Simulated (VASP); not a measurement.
A run of VASP 6.6.1 is set up as follows.

The input INCAR:

```
SYSTEM = TiB
PREC = Accurate
ENCUT = 520
EDIFF = 1E-6
ISMEAR = 0
SIGMA = 0.15
LREAL = .False.
LASPH = .True.
NELM = 100
ALGO = Normal
ISIF = 2
LWAVE = .False.
LCHARG = .True.
LELF = .True.
LVHAR = .True.
NBANDS = 14
```

KPOINTS

```
Automatic mesh
0
Gamma
  20 20 20
  0 0 0
```

POSCAR

```
TiB
1.0
    0.0000000000      2.1010000000      2.0064550000
    2.1010000000      0.0000000000      2.0064550000
    2.1010000000      2.1010000000      0.0000000000
Ti B
1 1
Direct
    0.7500000000      0.7500000000      0.7500000000
    0.0000000000      0.0000000000      0.0000000000
```

Potentials or basis: VASP PAW LDA potentials, release 64 (Ti_sv, B).

Run with:

```bash
$ cat potpaw_LDA.64/Ti_sv/POTCAR potpaw_LDA.64/B/POTCAR > POTCAR
$ mpirun -np 1 vasp_std > vasp.out
```

**Question.** Estimate the pressure.

**Answer.** 125.6 GPa.

**Question.** What does it give for the band gap on the k mesh?

**Answer.** Zero (an odd number of electrons rules out a gap without spin polarisation).

Stress tensor (GPa, compression positive):
```
129.65   0.00   0.00
  0.00 129.65   0.00
  0.00   0.00 117.58
```

Caveat: the cell differs from its parent crystal (strain -0.0450 x Voigt [0, 0, 1, 0, 0, 0]); the stress differs along the axes, from 118 to 130 GPa; an odd number of electrons without spin polarisation forces a metal; a magnetic or distorted state may lie lower.

Timing: the LDA single point behind this (2 atoms in its input) took 53 s of wall time on one MPI rank of Intel Xeon 6975P-C (Granite Rapids). The host was shared with other jobs, which can slow a run.
